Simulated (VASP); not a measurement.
# BTeAsWSe (an interface model): single point with PBEsol+D3(BJ)

BTeAsWSe (an interface model):

```
Se W Te B As
1.0
     3.34996    0.00000    0.00000
    -1.67498    2.90115    0.00000
     0.00000    0.00000   21.68000
Se W Te B As
1 1 1 1 1
Direct
  0.66667 0.33333 0.33648
  0.33333 0.66667 0.41149
  0.66667 0.33333 0.49804
  0.33333 0.66667 0.66932
  0.66667 0.33333 0.66815
```

```yaml
Program: VASP 6.6.1
Task: single point
Functional: PBEsol
Dispersion: D3(BJ)
Potentials_or_basis: VASP PAW PBE potentials, release 64 (Se, W_sv, Te, B, As)
Cutoff: 420 eV
k_mesh: 12 × 12 × 1
Occupations: gaussian, width 0.04 eV
Spin: no spin polarisation
```

- Largest force: 0.055 eV/Å
- Band gap on the k mesh: 0.36 eV
- Dispersion energy per atom: -0.296 eV

Forces on the atoms (eV/Å):
```
Se   0.000  0.000 -0.055
W    0.000  0.000  0.013
Te   0.000  0.000  0.042
B    0.000  0.000  0.005
As   0.000  0.000 -0.004
```

Levels at points of the mesh, in eV from the valence-band top:
```csv
k point,band 13,band 14,band 15,band 16,band 17,band 18,band 19,band 20,band 21,band 22
"(0.00, 0.00, 0.00)",-1.79,-1.79,-0.70,-0.70,-0.32,3.11,3.11,3.74,3.91,3.98
"(0.50, 0.00, 0.00)",-2.70,-2.30,-1.27,-0.86,-0.39,1.02,2.22,2.40,2.49,3.48
```

Wall time 2.4 min on 1 thread of Intel(R) Xeon(R) Processor (Emerald Rapids), with other jobs on the host, peak memory 0.35 GiB.

Caveat: the PAW data sets were made with another functional, which shifts forces and pressure a little; spin-orbit coupling is left out, which moves the levels of the heavy elements.
